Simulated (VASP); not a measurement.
# Sc (P2_1/m) in VASP: further runs

The runs below take Sc through single point, with LDA.

All numbers are computed with VASP 6.6.1; they aren't measurements. Logs are shortened: lines on timing, memory, paths and dates and some standing lists are left out, and cuts for length are marked.

### 1 The cell of the first run

The typed cell holds 2 atoms: a = 3.309 Å, b = 3.309 Å, c = 5.273 Å, α = 90.00°, β = 90.00°, γ = 120.00°.

### 2 Single point, LDA

INCAR

```
ALGO = Normal
EDIFF = 1E-6
ENCUT = 520
ISIF = 2
ISMEAR = -1
LASPH = True
LCHARG = True
LELF = True
LREAL = False
LVHAR = True
LWAVE = False
NBANDS = 18
NELM = 60
PREC = Accurate
SIGMA = 0.05
```

KPOINTS

```
k-points
0
Gamma
  8 8 4
```

POSCAR

```
Sc
1.0
    3.3090000000      0.0000000000      0.0000000000
   -1.6545000000      2.8656780611      0.0000000000
    0.0000000000      0.0000000000      5.2733000000
Sc
2
Direct
    0.2500849408      0.6244539553      0.2500000000
    0.7499151331      0.6255461925      0.7500000000
```

Potentials or basis: VASP PAW LDA potentials, release 64 (Sc_sv).

Command:

```console
cat potpaw_LDA.64/Sc_sv/POTCAR > POTCAR
mpirun -np 1 vasp_std > vasp.out
```

OUTCAR:

```text
EDIFF = 1E-6
   ENCUT = 520
   ISIF = 2
   ISMEAR = -1
   LASPH = True
   LREAL = False
   NELM = 60
   PREC = Accurate

 ion  position               nearest neighbor table
   1  0.250  0.624  0.250-   2 3.11   2 3.11   2 3.11   2 3.11
   2  0.750  0.626  0.750-   1 3.11   1 3.11   1 3.11   1 3.11

  LATTYP: Found a hexagonal cell.
 ALAT       =     3.3090000000
 C/A-ratio  =     1.5936234512

  Lattice vectors:

 A1 = (   3.3090000000,   0.0000000000,   0.0000000000)
 A2 = (  -1.6545000000,   2.8656780611,   0.0000000000)
 A3 = (   0.0000000000,   0.0000000000,   5.2733000000)

Analysis of symmetry for initial positions (statically):
=====================================================================
 Subroutine PRICEL returns:
 Original cell was already a primitive cell.

 Routine SETGRP: Setting up the symmetry group for a
 hexagonal supercell.

 Subroutine GETGRP returns: Found  4 space group operations
 (whereof  1 operations were pure point group operations)
 out of a pool of 24 trial point group operations.

The static configuration has the point symmetry C_1 .
 The point group associated with its full space group is C_2h.

Analysis of symmetry for dynamics (positions and initial velocities):
=====================================================================
 Subroutine PRICEL returns:
 Original cell was already a primitive cell.

 Routine SETGRP: Setting up the symmetry group for a
 hexagonal supercell.

 Subroutine GETGRP returns: Found  4 space group operations
 (whereof  1 operations were pure point group operations)
 out of a pool of 24 trial point group operations.

The dynamic configuration has the point symmetry C_1 .
 The point group associated with its full space group is C_2h.

 Subroutine INISYM returns: Found  4 space group operations
 (whereof  1 operations are pure point group operations),
 and found     1 'primitive' translations

----------------------------------------------------------------------------------------

                                     Primitive cell

  volume of cell :      50.0042

  direct lattice vectors                    reciprocal lattice vectors
     3.309000000  0.000000000  0.000000000     0.302206105  0.174478776  0.000000000
    -1.654500000  2.865678061  0.000000000     0.000000000  0.348957552  0.000000000
     0.000000000  0.000000000  5.273300000     0.000000000  0.000000000  0.189634574

  length of vectors
     3.309000000  3.309000000  5.273300000     0.348957552  0.348957552  0.189634574

  position of ions in fractional coordinates (direct lattice)
     0.250084941  0.624453955  0.250000000
     0.749915133  0.625546193  0.750000000

  ion indices of the primitive-cell ions
   primitive index   ion index
                 1           1
                 2           2

----------------------------------------------------------------------------------------

 KPOINTS: k-points

Automatic generation of k-mesh.
 Grid dimensions read from file:
 generate k-points for:    8    8    4

 Generating k-lattice:

  Cartesian coordinates                     Fractional coordinates (reciprocal lattice)
     0.037775763  0.021809847  0.000000000     0.125000000  0.000000000  0.000000000
     0.000000000  0.043619694  0.000000000     0.000000000  0.125000000  0.000000000
     0.000000000  0.000000000  0.047408644     0.000000000  0.000000000  0.250000000

  Length of vectors
     0.043619694  0.043619694  0.047408644

  Shift w.r.t. Gamma in fractional coordinates (k-lattice)
     0.000000000  0.000000000  0.000000000

 Subroutine IBZKPT returns following result:
 ===========================================

 Found    102 irreducible k-points:

 Following reciprocal coordinates:
            Coordinates               Weight
  0.000000  0.000000  0.000000      1.000000
  0.125000  0.000000  0.000000      2.000000
  0.000000  0.125000  0.000000      2.000000
 -0.125000  0.125000  0.000000      2.000000
  0.250000  0.000000  0.000000      2.000000
  0.000000  0.250000  0.000000      2.000000
[... 16 lines left out ...]
  0.375000  0.125000  0.000000      2.000000
 -0.125000  0.500000  0.000000      2.000000
 [... further k-points ...]
   k-points           NKPTS =    102   k-points in BZ     NKDIM =    102   number of bands    NBANDS=     18
   number of dos      NEDOS =    301   number of ions     NIONS =      2
   total plane-waves  NPLWV =  31360
   dimension x,y,z NGX =    28 NGY =   28 NGZ =   40
   dimension x,y,z NGXF=    56 NGYF=   56 NGZF=   80
   ions per type =               2
   NGX,Y,Z   is equivalent  to a cutoff of  14.07, 14.07, 12.61 a.u.
   NGXF,Y,Z  is equivalent  to a cutoff of  28.13, 28.13, 25.22 a.u.
 SYSTEM =  unknown system
   PREC   = accura    normal or accurate (medium, high low for compatibility)
   ISTART =      0    job   : 0-new  1-cont  2-samecut
   ICHARG =      2    charge: 1-file 2-atom 10-const
   ISPIN  =      1    spin polarized calculation?
   LNONCOLLINEAR =      F non collinear calculations
   LSORBIT =      F    spin-orbit coupling
   LASPH  =      T    aspherical Exc in radial PAW
   ENCUT  =  520.0 eV  38.22 Ry    6.18 a.u.   6.15  6.15  9.80*2*pi/ulx,y,z
   NELM   =     60;   NELMIN=  2; NELMDL= -5     # of ELM steps
   EDIFF  = 0.1E-05   stopping-criterion for ELM
   LREAL  =      F    real-space projection
   EDIFFG = 0.1E-04   stopping-criterion for IOM
   NSW    =      0    number of steps for IOM
   IBRION =     -1    ionic relax: 0-MD 1-quasi-New 2-CG
   NFREE  =      0    steps in history (QN), initial steepest desc. (CG)
   ISIF   =      2    stress and relaxation
   ISYM   =      2    0-nonsym 1-usesym 2-fastsym
   POTIM  = 0.5000    time-step for ionic-motion
   TEBEG  =    0.0;   TEEND  =   0.0 temperature during run
   PSTRESS=    0.0 pullay stress
   NELECT =      22.0000    total number of electrons
   NUPDOWN=      -1.0000    fix difference up-down
   EMIN   =  10.00;   EMAX   =-10.00  energy-range for DOS
   EFERMI =   0.00;   METHOD = LEGACY
   ISMEAR =    -1;   SIGMA  =   0.05  broadening in eV -4-tet -1-fermi 0-gaus
   EFERMI_NEDOS =   21; number of points for ismear=-14 and -15
   IALGO  =     38    algorithm
   IMIX   =      4    mixing-type and parameters
     AMIX     =   0.40;   BMIX     =  1.00
     AMIX_MAG =   1.60;   BMIX_MAG =  1.00
  volume/ion in A,a.u.               =      25.00       168.72
  Fermi-wavevector in a.u.,A,eV,Ry     =   1.245127  2.352948 21.093660  1.550340
  Thomas-Fermi vector in A             =   2.379363
   LORBIT       =      0    0 simple, 1 ext, 2 COOP (PROOUT), +10 PAW based schemes
   GGA     = CA    functional components
   LHFCALC =     F    Hartree Fock is set to
   AEXX    =    0.0000 exact exchange contribution
   IVDW    =     0    specifies the selected vdW correction
   LEPSILON=     F    determine dielectric tensor
   LRPA    =     F    only Hartree local field effects (RPA)
 non-spin polarized calculation
  energy-cutoff  :      520.00
  volume of cell :       50.00
 maximum number of plane-waves:      1387
 NGX is ok and might be reduce to    28

 number of electron      22.0000003 magnetization

 Free energy of the ion-electron system (eV)
  ---------------------------------------------------
  ext. energy  EPLUGINS =         0.00000000
  ---------------------------------------------------
  free energy    TOTEN  =       -13.10591940 eV

  energy without entropy =      -13.06572895  energy(sigma->0) =      -13.08582417

 E-fermi :   3.4601     XC(G=0): -10.0779

 val. band max:        3.4577808444   @ k =   0.5000   0.0000   0.0000
 cond. band min:       3.4638681417   @ k =   0.5000   0.5000   0.0000
 fundamental gap:      0.0060872973
 Fermi energy:         3.4600581796

 k-point     1 :       0.0000    0.0000    0.0000
  band No.  band energies     occupation
      1     -45.4752      2.00000
      2     -45.3970      2.00000
      3     -24.6836      2.00000
      4     -24.3238      2.00000
      5     -24.2721      2.00000
      6     -24.2347      2.00000
[... 10 lines left out ...]
     17       5.6586      0.00000
     18       5.9511      0.00000

 k-point     2 :       0.1250    0.0000    0.0000
  band No.  band energies     occupation
      1     -45.4670      2.00000
      2     -45.3948      2.00000
      3     -24.6599      2.00000
      4     -24.3537      2.00000
      5     -24.2911      2.00000
      6     -24.2513      2.00000
[... 10 lines left out ...]
     17       5.8416      0.00000
     18       6.0682      0.00000

 k-point     3 :       0.0000    0.1250    0.0000
  band No.  band energies     occupation
      1     -45.4694      2.00000
      2     -45.3925      2.00000
      3     -24.6735      2.00000
      4     -24.3339      2.00000
      5     -24.3180      2.00000
      6     -24.2694      2.00000
[... 10 lines left out ...]
     17       5.8439      0.00000
     18       6.4656      0.00000

 k-point     4 :      -0.1250    0.1250    0.0000
  band No.  band energies     occupation
      1     -45.4670      2.00000
      2     -45.3948      2.00000
      3     -24.6599      2.00000
      4     -24.3537      2.00000
      5     -24.2911      2.00000
      6     -24.2513      2.00000
[... 375 lines left out ...]
      4     -24.4742      2.00000
      5     -24.4329      2.00000
      6     -24.3197      2.00000
[... 10 lines left out ...]
     17       6.2155      0.00000
     18       6.4157      0.00000

 k-point    23 :       0.3750    0.1250    0.0000
  band No.  band energies     occupation
      1     -45.4141      2.00000
      2     -45.3872      2.00000
      3     -24.5248      2.00000
      4     -24.5012      2.00000
      5     -24.4854      2.00000
      6     -24.3456      2.00000
[... 10 lines left out ...]
     17       6.8165      0.00000
     18       7.0308      0.00000

 k-point    24 :      -0.1250    0.5000    0.0000
  band No.  band energies     occupation
      1     -45.4332      2.00000
      2     -45.3686      2.00000
      3     -24.5984      2.00000
      4     -24.5528      2.00000
      5     -24.4538      2.00000
      6     -24.4071      2.00000
[... 10 lines left out ...]
     17       6.5756      0.00000
     18       7.2610      0.00000

 [... further k-points ...]

------------------------ aborting loop because EDIFF is reached ----------------------------------------

  FORCE on cell =-STRESS in cart. coord.  units (eV):
  Direction    XX          YY          ZZ          XY          YZ          ZX
  --------------------------------------------------------------------------------------
  -------------------------------------------------------------------------------------
  Total       -1.0137244     -2.6754446     -0.8567299      0.0000132      0.0000000      0.0000000
  in kB      -32.4805851    -85.7235025    -27.4503482      0.0004227      0.0000000      0.0000000
  external PRESSURE =     -48.5514786 kB  Pullay stress =       0.0000000 kB

 VOLUME and BASIS-vectors are now :
 -----------------------------------------------------------------------------
  energy-cutoff  :      520.00
  volume of cell :       50.00
      direct lattice vectors                 reciprocal lattice vectors
     3.309000000  0.000000000  0.000000000     0.302206105  0.174478776  0.000000000
    -1.654500000  2.865678061  0.000000000     0.000000000  0.348957552  0.000000000
     0.000000000  0.000000000  5.273300000     0.000000000  0.000000000  0.189634574

 POSITION                                       TOTAL-FORCE (eV/Angst)
 -----------------------------------------------------------------------------------
     -0.20563      1.78948      1.31832        -0.001532     -0.006105      0.000000
      1.44650      1.79261      3.95498         0.001532      0.006105     -0.000000
 -----------------------------------------------------------------------------------
    total drift:                               -0.000000      0.000000     -0.000000

  FREE ENERGIE OF THE ION-ELECTRON SYSTEM (eV)
  ---------------------------------------------------
  free  energy   TOTEN  =       -13.1059193952 eV

  energy  without entropy=      -13.0657289535  energy(sigma->0) =      -13.08582417
```

It took 33 s on 1 thread of Intel Xeon 8481C, shared host; peak memory 0.21 GiB.

What came out:

* Free energy: -13.1059 eV
* Pressure: -4.9 GPa
* Largest force: 0.006 eV/Å
* Band gap on the k mesh: zero (bands 11 and 12 overlap by 1.66 eV)

Forces in eV/Å, atoms in the order of the input:
```
Sc  -0.002 -0.006  0.000
Sc   0.002  0.006  0.000
```

Caveat: the stress differs along the axes, from -9 to -3 GPa.

[end of part 1 of 2]
